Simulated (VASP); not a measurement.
Set up this calculation in VASP 6.6.1, as the native input.

- Task: single point
- Functional: r2SCAN
- Potentials or basis: VASP PAW PBE potentials, release 64 (Na_pv)
- Cutoff: 520 eV
- k mesh: 17 × 17 × 17
- Occupations: fermi-dirac, width 0.1 eV
- Spin: no spin polarisation
- Dipole correction: no
- Further INCAR settings: ALGO = Normal; EDIFF = 1e-07; NBANDS = 10

Crystal: Na.

```
Na
1.0
     0.00000    2.66158    2.66158
     2.66158    0.00000    2.66158
     2.66158    2.66158    0.00000
Na
1
Direct
  0.00000 0.00000 0.00000
```

This isn't the form of Na at room conditions, which is bcc.

The input as run:

POSCAR

```
Na
1.0
    0.0000000000      2.6615832179      2.6615832179
    2.6615832179      0.0000000000      2.6615832179
    2.6615832179      2.6615832179      0.0000000000
Na
1
Direct
    0.0000000000      0.0000000000      0.0000000000
```

INCAR.step1

```
SYSTEM = Na
PREC = Accurate ; ENCUT = 520
ISMEAR = -1 ; SIGMA = 0.1
LREAL = .FALSE. ; LASPH = .TRUE.
NELM = 80 ; NBANDS = 10
GGA = PE ; ALGO = Normal
EDIFF = 1E-4 ; LWAVE = .TRUE.
LCHARG = .FALSE.
```

INCAR.step2

```
SYSTEM = Na
PREC = Accurate ; ENCUT = 520
EDIFF = 1E-7 ; ISMEAR = -1
SIGMA = 0.1 ; LREAL = .FALSE.
LASPH = .TRUE. ; NELM = 80
ALGO = Normal ; ISIF = 2
LWAVE = .FALSE. ; LCHARG = .TRUE.
METAGGA = R2SCAN ; LMIXTAU = .TRUE.
LELF = .TRUE. ; LVHAR = .TRUE.
NBANDS = 10 ; ISTART = 1
```

KPOINTS

```
Automatic mesh
0
G
  17 17 17
  0 0 0
```

Potentials or basis: VASP PAW PBE potentials, release 64 (Na_pv).

Command:

```sh
$ cat potpaw_PBE.64/Na_pv/POTCAR > POTCAR
$ cp INCAR.step1 INCAR
$ mpirun -np 1 vasp_std > vasp.out
$ cp INCAR.step2 INCAR
$ mpirun -np 1 vasp_std > vasp.out
```

It gave:

```json
{
 "Pressure": "0.0 GPa",
 "Band gap on the k mesh": "zero (an odd number of electrons rules out a gap without spin polarisation)"
}
```

Caveat: the PAW data sets were made with another functional, which shifts forces and pressure a little.

It took 2.7 min on 1 thread of Intel Xeon 8481C, on a shared host, peak memory 0.19 GiB.
